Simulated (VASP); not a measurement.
# Ta2N (P-31m) in VASP: a series of runs

The runs below take Ta2N through single point, with PBEsol.

Program: VASP 6.6.1. These are calculated values, not measurements. Logs are shortened: lines on timing, memory, paths and dates and some standing lists are left out, and cuts for length are marked.

**1. The cell of the first run**

Symmetry: P-31m, No. 162, trigonal system. The conventional cell has a = 5.317 Å, b = 5.317 Å, c = 4.962 Å, α = 90.00°, β = 90.00°, γ = 120.00°. Within 2.9 Å of Ta (site symmetry m) lie 3 N at 2.15 to 2.17 Å. Within 2.9 Å of N (site symmetry 32) lie 6 Ta at 2.17 Å. N (site symmetry -3m) has 6 Ta at 2.15 Å within 2.9 Å.

**2. Single point, PBEsol (equal strain along all axes, cell held: +1.0 %, then relaxed in part)**

INCAR

```
SYSTEM = Ta2N
PREC = Accurate
ENCUT = 520
EDIFF = 1E-6
ISMEAR = 0
SIGMA = 0.1
LREAL = .False.
LASPH = .True.
NELM = 100
ALGO = Normal
ISIF = 2
LWAVE = .False.
LCHARG = .False.
GGA = PS
NBANDS = 50
```

KPOINTS

```
Automatic mesh
0
Gamma
  12 12 8
  0 0 0
```

POSCAR

```
Ta2N
1.0
    5.3167385645      0.0000000000      0.0000000000
   -2.6583692823      4.6044306621      0.0000000000
    0.0000000000      0.0000000000      4.9617284296
Ta N
6 3
Direct
    0.6671066576      0.6671066576      0.7523511725
    0.0000000000      0.3328933424      0.7523511725
    0.3328933424      0.0000000000      0.7523511725
    0.3328933424      0.3328933424      0.2476488275
    0.0000000000      0.6671066576      0.2476488275
    0.6671066576      0.0000000000      0.2476488275
    0.6666666667      0.3333333333      0.5000000000
    0.3333333333      0.6666666667      0.5000000000
    0.0000000000      0.0000000000      0.0000000000
```

Potentials or basis: VASP PAW PBE potentials, release 64 (Ta_pv, N).

The run is started by

```sh
$ cat potpaw_PBE.64/Ta_pv/POTCAR potpaw_PBE.64/N/POTCAR > POTCAR
$ mpirun -np 1 vasp_std > vasp.out
```

OUTCAR:

```text
SYSTEM = Ta2N
   PREC = Accurate
   ENCUT = 520
   EDIFF = 1E-6
   ISMEAR = 0
   LREAL = .False.
   LASPH = .True.
   NELM = 100
   ISIF = 2
   GGA = PS

 ion  position               nearest neighbor table
   1  0.667  0.667  0.752-   9 2.15   7 2.17   8 2.17   6 3.03   5 3.03   4 3.03   2 3.07   3 3.07
                             6 3.07   5 3.07   4 3.07   3 3.07   2 3.07   2 3.07   3 3.07
   2  0.000  0.333  0.752-   9 2.15   7 2.17   8 2.17   6 3.03   4 3.03   5 3.03   1 3.07   3 3.07
                             6 3.07   4 3.07   5 3.07   3 3.07   1 3.07   3 3.07   1 3.07
   3  0.333  0.000  0.752-   9 2.15   8 2.17   7 2.17   5 3.03   4 3.03   6 3.03   1 3.07   2 3.07
                             5 3.07   4 3.07   6 3.07   1 3.07   2 3.07   2 3.07   1 3.07
   4  0.333  0.333  0.248-   9 2.15   8 2.17   7 2.17   3 3.03   2 3.03   1 3.03   5 3.07   6 3.07
                             3 3.07   2 3.07   1 3.07   6 3.07   5 3.07   5 3.07   6 3.07
   5  0.000  0.667  0.248-   9 2.15   8 2.17   7 2.17   3 3.03   1 3.03   2 3.03   4 3.07   6 3.07
                             3 3.07   1 3.07   2 3.07   6 3.07   4 3.07   6 3.07   4 3.07
   6  0.667  0.000  0.248-   9 2.15   7 2.17   8 2.17   2 3.03   1 3.03   3 3.03   4 3.07   5 3.07
                             2 3.07   1 3.07   3 3.07   4 3.07   5 3.07   5 3.07   4 3.07
   7  0.667  0.333  0.500-   6 2.17   2 2.17   5 2.17   3 2.17   1 2.17   4 2.17
   8  0.333  0.667  0.500-   3 2.17   5 2.17   2 2.17   6 2.17   4 2.17   1 2.17
   9  0.000  0.000  0.000-   1 2.15   4 2.15   2 2.15   5 2.15   3 2.15   6 2.15

  LATTYP: Found a hexagonal cell.
 ALAT       =     5.3167385645
 C/A-ratio  =     0.9332278368

  Lattice vectors:

 A1 = (   5.3167385645,   0.0000000000,   0.0000000000)
 A2 = (  -2.6583692823,   4.6044306621,   0.0000000000)
 A3 = (   0.0000000000,   0.0000000000,   4.9617284296)

Analysis of symmetry for initial positions (statically):
=====================================================================
 Subroutine PRICEL returns:
 Original cell was already a primitive cell.

 Routine SETGRP: Setting up the symmetry group for a
 hexagonal supercell.

 Subroutine GETGRP returns: Found 12 space group operations
 (whereof 12 operations were pure point group operations)
 out of a pool of 24 trial point group operations.

The static configuration has the point symmetry D_3d.

Analysis of symmetry for dynamics (positions and initial velocities):
=====================================================================
 Subroutine PRICEL returns:
 Original cell was already a primitive cell.

 Routine SETGRP: Setting up the symmetry group for a
 hexagonal supercell.

 Subroutine GETGRP returns: Found 12 space group operations
 (whereof 12 operations were pure point group operations)
 out of a pool of 24 trial point group operations.

The dynamic configuration has the point symmetry D_3d.

 Subroutine INISYM returns: Found 12 space group operations
 (whereof 12 operations are pure point group operations),
 and found     1 'primitive' translations

----------------------------------------------------------------------------------------

                                     Primitive cell

  volume of cell :     121.4659

  direct lattice vectors                    reciprocal lattice vectors
     5.316738564  0.000000000  0.000000000     0.188085231  0.108591059  0.000000000
    -2.658369282  4.604430662  0.000000000     0.000000000  0.217182117  0.000000000
     0.000000000  0.000000000  4.961728430     0.000000000  0.000000000  0.201542671

  length of vectors
     5.316738564  5.316738564  4.961728430     0.217182117  0.217182117  0.201542671

  position of ions in fractional coordinates (direct lattice)
     0.667106658  0.667106658  0.752351172
     0.000000000  0.332893342  0.752351172
     0.332893342  0.000000000  0.752351172
     0.332893342  0.332893342  0.247648828
     0.000000000  0.667106658  0.247648828
     0.667106658  0.000000000  0.247648828
     0.666666667  0.333333333  0.500000000
     0.333333333  0.666666667  0.500000000
     0.000000000  0.000000000  0.000000000

  ion indices of the primitive-cell ions
   primitive index   ion index
                 1           1
                 2           2
                 3           3
                 4           4
                 5           5
                 6           6
                 7           7
                 8           8
                 9           9

----------------------------------------------------------------------------------------

 KPOINTS: Automatic mesh

Automatic generation of k-mesh.
 Grid dimensions read from file:
 generate k-points for:   12   12    8

 Generating k-lattice:

  Cartesian coordinates                     Fractional coordinates (reciprocal lattice)
     0.015673769  0.009049255  0.000000000     0.083333333  0.000000000  0.000000000
     0.000000000  0.018098510  0.000000000     0.000000000  0.083333333  0.000000000
     0.000000000  0.000000000  0.025192834     0.000000000  0.000000000  0.125000000

  Length of vectors
     0.018098510  0.018098510  0.025192834

  Shift w.r.t. Gamma in fractional coordinates (k-lattice)
     0.000000000  0.000000000  0.000000000

 Subroutine IBZKPT returns following result:
 ===========================================

 Found    131 irreducible k-points:

 Following reciprocal coordinates:
            Coordinates               Weight
  0.000000  0.000000  0.000000      1.000000
  0.083333 -0.000000  0.000000      6.000000
  0.166667  0.000000  0.000000      6.000000
  0.250000 -0.000000  0.000000      6.000000
  0.333333  0.000000  0.000000      6.000000
  0.416667 -0.000000  0.000000      6.000000
[... 16 lines left out ...]
  0.250000 -0.000000  0.125000     12.000000
  0.333333  0.000000  0.125000     12.000000
 [... further k-points ...]
   k-points           NKPTS =    131   k-points in BZ     NKDIM =    131   number of bands    NBANDS=     50
   number of dos      NEDOS =    301   number of ions     NIONS =      9
   total plane-waves  NPLWV =  64000
   dimension x,y,z NGX =    40 NGY =   40 NGZ =   40
   dimension x,y,z NGXF=    80 NGYF=   80 NGZF=   80
   ions per type =               6   3
   NGX,Y,Z   is equivalent  to a cutoff of  12.51, 12.51, 13.40 a.u.
   NGXF,Y,Z  is equivalent  to a cutoff of  25.01, 25.01, 26.80 a.u.
 SYSTEM =  Ta2N
   PREC   = accura    normal or accurate (medium, high low for compatibility)
   ISTART =      0    job   : 0-new  1-cont  2-samecut
   ICHARG =      2    charge: 1-file 2-atom 10-const
   ISPIN  =      1    spin polarized calculation?
   LNONCOLLINEAR =      F non collinear calculations
   LSORBIT =      F    spin-orbit coupling
   LASPH  =      T    aspherical Exc in radial PAW
   ENCUT  =  520.0 eV  38.22 Ry    6.18 a.u.   9.89  9.89  9.23*2*pi/ulx,y,z
   NELM   =    100;   NELMIN=  2; NELMDL= -5     # of ELM steps
   EDIFF  = 0.1E-05   stopping-criterion for ELM
   LREAL  =      F    real-space projection
[... 7 lines left out ...]
   TEBEG  =    0.0;   TEEND  =   0.0 temperature during run
   PSTRESS=    0.0 pullay stress
   NELECT =      81.0000    total number of electrons
   NUPDOWN=      -1.0000    fix difference up-down
   EMIN   =  10.00;   EMAX   =-10.00  energy-range for DOS
   EFERMI =   0.00;   METHOD = LEGACY
   ISMEAR =     0;   SIGMA  =   0.10  broadening in eV -4-tet -1-fermi 0-gaus
   EFERMI_NEDOS =   21; number of points for ismear=-14 and -15
   IALGO  =     38    algorithm
   IMIX   =      4    mixing-type and parameters
     AMIX     =   0.40;   BMIX     =  1.00
     AMIX_MAG =   1.60;   BMIX_MAG =  1.00
  volume/ion in A,a.u.               =      13.50        91.08
  Fermi-wavevector in a.u.,A,eV,Ry     =   1.430271  2.702821 27.833112  2.045676
  Thomas-Fermi vector in A             =   2.550135
   LORBIT       =      0    0 simple, 1 ext, 2 COOP (PROOUT), +10 PAW based schemes
   GGA     = PS    functional components
   LHFCALC =     F    Hartree Fock is set to
   AEXX    =    0.0000 exact exchange contribution
   IVDW    =     0    specifies the selected vdW correction
   LEPSILON=     F    determine dielectric tensor
   LRPA    =     F    only Hartree local field effects (RPA)
 non-spin polarized calculation
 Gauss-broadening in eV      SIGMA  =   0.10
  energy-cutoff  :      520.00
  volume of cell :      121.47
 maximum number of plane-waves:      3296
   NGX = 19   NGY = 19   NGZ = 19

 number of electron      81.0000002 magnetization

 Free energy of the ion-electron system (eV)
  ---------------------------------------------------
  ext. energy  EPLUGINS =         0.00000000
  ---------------------------------------------------
  free energy    TOTEN  =      -110.46094451 eV

  energy without entropy =     -110.44680470  energy(sigma->0) =     -110.45387460

 E-fermi :   7.2101     XC(G=0): -13.0189

 val. band max:        7.2086310430   @ k =   0.3333   0.0000   0.0000
 cond. band min:       7.2148378876   @ k =   0.0833   0.0833   0.5000
 fundamental gap:      0.0062068446
 Fermi energy:         7.2100524405

 k-point     1 :       0.0000    0.0000    0.0000
  band No.  band energies     occupation
      1     -28.4762      2.00000
      2     -28.1057      2.00000
      3     -27.9541      2.00000
      4     -27.9541      2.00000
      5     -27.9427      2.00000
      6     -27.9427      2.00000
[... 42 lines left out ...]
     49      10.0850      0.00000
     50      10.6829      0.00000

 k-point     2 :       0.0833   -0.0000    0.0000
  band No.  band energies     occupation
      1     -28.4698      2.00000
      2     -28.1146      2.00000
      3     -27.9815      2.00000
      4     -27.9758      2.00000
      5     -27.9434      2.00000
      6     -27.9196      2.00000
[... 42 lines left out ...]
     49      10.1472      0.00000
     50      10.3696      0.00000

 k-point     3 :       0.1667    0.0000    0.0000
  band No.  band energies     occupation
      1     -28.4512      2.00000
      2     -28.1344      2.00000
      3     -28.0132      2.00000
      4     -27.9945      2.00000
      5     -27.9667      2.00000
      6     -27.8911      2.00000
[... 42 lines left out ...]
     49       9.9352      0.00000
     50      10.3523      0.00000

 k-point     4 :       0.2500   -0.0000    0.0000
  band No.  band energies     occupation
      1     -28.4217      2.00000
      2     -28.1559      2.00000
      3     -28.0307      2.00000
      4     -27.9994      2.00000
      5     -27.9949      2.00000
      6     -27.8854      2.00000
[... 999 lines left out ...]
 k-point    23 :       0.2500   -0.0000    0.1250
  band No.  band energies     occupation
      1     -28.4030      2.00000
      2     -28.1829      2.00000
      3     -28.0669      2.00000
      4     -28.0213      2.00000
      5     -27.9456      2.00000
      6     -27.8829      2.00000
[... 42 lines left out ...]
     49      10.1666      0.00000
     50      10.4205      0.00000

 k-point    24 :       0.3333    0.0000    0.1250
  band No.  band energies     occupation
      1     -28.3772      2.00000
      2     -28.1948      2.00000
      3     -28.0712      2.00000
      4     -28.0233      2.00000
      5     -27.9524      2.00000
      6     -27.9065      2.00000
[... 42 lines left out ...]
     49      10.1560      0.00000
     50      10.6008      0.00000

 [... further k-points ...]

------------------------ aborting loop because EDIFF is reached ----------------------------------------

  FORCE on cell =-STRESS in cart. coord.  units (eV):
  Direction    XX          YY          ZZ          XY          YZ          ZX
  --------------------------------------------------------------------------------------
  -------------------------------------------------------------------------------------
  Total       -6.0340109     -6.0340109     -6.2542280      0.0000000      0.0000000      0.0000000
  in kB      -79.5907216    -79.5907216    -82.4954616      0.0000000      0.0000000      0.0000000
  external PRESSURE =     -80.5589682 kB  Pullay stress =       0.0000000 kB

 VOLUME and BASIS-vectors are now :
 -----------------------------------------------------------------------------
  energy-cutoff  :      520.00
  volume of cell :      121.47
      direct lattice vectors                 reciprocal lattice vectors
     5.316738564  0.000000000  0.000000000     0.188085231  0.108591059  0.000000000
    -2.658369282  4.604430662  0.000000000     0.000000000  0.217182117  0.000000000
     0.000000000  0.000000000  4.961728430     0.000000000  0.000000000  0.201542671

 POSITION                                       TOTAL-FORCE (eV/Angst)
 -----------------------------------------------------------------------------------
      1.77342      3.07165      3.73296        -0.001012     -0.001753      0.014671
     -0.88495      1.53278      3.73296        -0.001012      0.001753      0.014671
      1.76991      0.00000      3.73296         0.002024     -0.000000      0.014671
      0.88495      1.53278      1.22877         0.001012      0.001753     -0.014671
     -1.77342      3.07165      1.22877         0.001012     -0.001753     -0.014671
      3.54683      0.00000      1.22877        -0.002024      0.000000     -0.014671
      2.65837      1.53481      2.48086        -0.000000      0.000000     -0.000000
     -0.00000      3.06962      2.48086        -0.000000     -0.000000     -0.000000
      0.00000      0.00000      0.00000        -0.000000      0.000000     -0.000000
 -----------------------------------------------------------------------------------
    total drift:                                0.000000     -0.000000      0.000000

  FREE ENERGIE OF THE ION-ELECTRON SYSTEM (eV)
  ---------------------------------------------------
  free  energy   TOTEN  =      -110.4609445139 eV

  energy  without entropy=     -110.4468046954  energy(sigma->0) =     -110.45387460
```

It took 22 min on 1 thread of Intel Xeon 8259CL, shared host; peak memory 0.65 GiB.

What came out:

- Free energy: -110.4609 eV
- Pressure: -8.1 GPa
- Largest force: 0.015 eV/Å
- Band gap on the k mesh: zero (an odd number of electrons rules out a gap without spin polarisation)

Forces in eV/Å, atoms in the order of the input:
```
Ta  -0.001 -0.002  0.015
Ta  -0.001  0.002  0.015
Ta   0.002  0.000  0.015
Ta   0.001  0.002 -0.015
Ta   0.001 -0.002 -0.015
Ta  -0.002  0.000 -0.015
N    0.000  0.000  0.000
N    0.000  0.000  0.000
N    0.000  0.000  0.000
```

Stress tensor (GPa, compression positive):
```
-7.96  0.00  0.00
 0.00 -7.96  0.00
 0.00  0.00 -8.25
```

Caveat: the cell differs from its parent crystal (equal strain along all axes, cell held: +1.0 %, then relaxed in part); the cell stands under tension; the PAW data sets were made with another functional, which shifts forces and pressure a little; spin-orbit coupling is left out, which moves the levels of the heavy elements.

(Continued in part 2 of 2.)
